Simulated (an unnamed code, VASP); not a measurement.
## C: VASP beside the unnamed code

```
C
1.0
     2.44420    0.00000    0.00000
    -1.22210    2.11674    0.00000
     0.00000    0.00000    3.54232
C
2
Direct
  0.31928 0.63856 0.00000
  0.68072 0.36144 0.00000
```

Change from the starting cell: mode 6 frozen in at -0.060 Å, equal normal strain along x, y and z -0.0083.

Alike in both runs: task single point; functional PBE; dispersion D3(BJ); k mesh 21 × 21 × 12; occupations gaussian, width 0.15 eV; no spin polarisation.

|  | VASP | unnamed code |
| --- | --- | --- |
| version | VASP 6.6.1 | unnamed code |
| potentials or method | VASP PAW PBE potentials, release 64 (C) | scalar-relativistic, plane waves, PAW |
| plane-wave cutoff (eV) | 520 | 520 |
| valence electrons in the cell | 8 | 8 |

VASP gave:

- gap on the k mesh at the Fermi level (eV): none
- pressure (GPa): 13.2
- traceless stress, the component that is largest in VASP (GPa): 19.92
- rms of the force components (eV/Å): 3.340

Task: Which values does the unnamed code return?

Result: gap on the k mesh at the Fermi level (eV): none; pressure (GPa): 12.9; traceless stress, the component that is largest in VASP (GPa): 19.52; rms of the force components (eV/Å): 3.338.

Atom by atom the forces differ by 0.002 eV/Å (rms over components). A gap of «none» marks a metal or a gap that the smearing closes.

Run times:

|  | VASP | unnamed code |
| --- | --- | --- |
| wall time | not given | 20 s |
| run on | 1 core | 1 thread |
| processor | Intel Xeon Platinum 8559C (Emerald Rapids) | Arm Neoverse N1 |
| launch command | `mpirun -np 1 vasp_std > vasp.out` | `dft run input.yaml --threads 1 --pin off --max-ram 2048MiB --backend cpu --events-out ev --progress --plain --runs-dir out` |

Each run was timed once on a shared host, so it is rough. A run may also have computed things that aren't shown. The unnamed code was a development build. These times show the scale of the cost.
